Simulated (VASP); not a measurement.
Input of a VASP 6.6.1 run:

File INCAR:

```
SYSTEM = CoSi
PREC     = Accurate       ! precision mode
ENCUT    = 520            ! plane-wave cutoff, eV
EDIFF    = 1E-6           ! SCF threshold, eV
ISMEAR   = 0              ! smearing method
SIGMA    = 0.15           ! smearing width, eV
LREAL    = .False.        ! projectors in reciprocal space
LASPH    = .True.         ! aspherical terms in the spheres
NELM     = 60             ! most SCF steps
ALGO     = Normal         ! electronic algorithm
ISIF     = 2              ! what is computed and relaxed
LWAVE    = .False.        ! write WAVECAR
LCHARG   = .False.        ! write CHGCAR
GGA      = PE             ! functional
NBANDS   = 36             ! bands
```

Contents of KPOINTS:

```
Automatic mesh
0
Gamma
  10 10 10
  0 0 0
```

POSCAR

```
CoSi
1.0
    4.4308490675      0.0000000000      0.0000000000
    0.0000000000      4.4308490675      0.0000000000
    0.0000000000      0.0000000000      4.4308490675
Co Si
4 4
Direct
    0.1372007682      0.1372007682      0.1372007682
    0.3627992318      0.8627992318      0.6372007682
    0.6372007682      0.3627992318      0.8627992318
    0.8627992318      0.6372007682      0.3627992318
    0.8424988699      0.8424988699      0.8424988699
    0.6575011301      0.1575011301      0.3424988699
    0.3424988699      0.6575011301      0.1575011301
    0.1575011301      0.3424988699      0.6575011301
```

Potentials or basis: VASP PAW PBE potentials, release 64 (Co, Si).

Launch:

```bash
$ cat potpaw_PBE.64/Co/POTCAR potpaw_PBE.64/Si/POTCAR > POTCAR
$ mpirun -np 1 vasp_std > vasp.out
```

Problem. What does it give for the band gap on the k mesh?

Solution. Zero (bands 26 and 27 overlap by 0.20 eV).

Problem. Predict the largest force.

Solution. 0.440 eV/Å.

Problem. Predict the pressure.

Solution. 1.4 GPa.

Forces on the atoms (eV/Å):
```
Co   0.254  0.254  0.254
Co  -0.254 -0.254  0.254
Co   0.254 -0.254 -0.254
Co  -0.254  0.254 -0.254
Si  -0.010 -0.010 -0.010
Si   0.010  0.010 -0.010
Si  -0.010  0.010  0.010
Si   0.010 -0.010  0.010
```

Caveat: the cell differs from its parent crystal (atoms displaced along a vibrational mode). Spin polarisation is off, so any magnetic state and its effect on volume and gap are missing.

Run time: the PBE single point behind this (8 atoms in its input) took 1.7 min on one MPI rank of Intel Xeon 6975P-C (Granite Rapids). The host was shared with other jobs, which can slow a run.
